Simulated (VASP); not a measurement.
A run of VASP 6.6.1 is set up as follows.

The input INCAR:

```
PREC = Accurate
ENCUT = 400
EDIFF = 1E-8
ISMEAR = -1
SIGMA = 0.05
LREAL = False
LASPH = True
NELM = 120
ALGO = Normal
ISIF = 2
LWAVE = False
LCHARG = False
GGA = PS
LEFG = True
NBANDS = 10
GGA_COMPAT = False
```

File KPOINTS:

```
regular mesh
0
Gamma
  15 15 15
```

POSCAR

```
Ir
1.0
    0.0000000000      1.8813060000      1.9197000000
    1.8813060000      0.0000000000      1.9197000000
    1.8813060000      1.8813060000      0.0000000000
Ir
1
Direct
    0.0000000000      0.0000000000      0.0000000000
```

Potentials or basis: VASP PAW PBE potentials, release 64 (Ir).

Run with:

```bash
$ cat potpaw_PBE.64/Ir/POTCAR > POTCAR
$ mpirun -np 1 vasp_std > vasp.out
```

Question: What does it give for the band gap on the k mesh?

Answer: Zero (an odd number of electrons rules out a gap without spin polarisation).

Question: What does it give for the pressure?

Answer: 15.4 GPa.

Electric field gradients, principal values (V/Å²):
| atom | least | middle | greatest (by size) |
| --- | --- | --- | --- |
| 1 Ir | -7.394 | -7.394 | 14.787 |

Caveat: the cell differs from its parent crystal (equal xx and yy strain of -2 %); the stress differs along the axes, from 9 to 18 GPa; without QUAD_EFG the Cq values of the log hold for a quadrupole moment of 1 mb, not for the nuclei; the PAW data sets were made with another functional, which shifts forces and pressure a little; spin-orbit coupling is left out, which moves the levels of the heavy elements.

Cost: the VASP run behind this took 18 s on one MPI rank of Intel Xeon 8481C. The host was shared, so the time is rough.
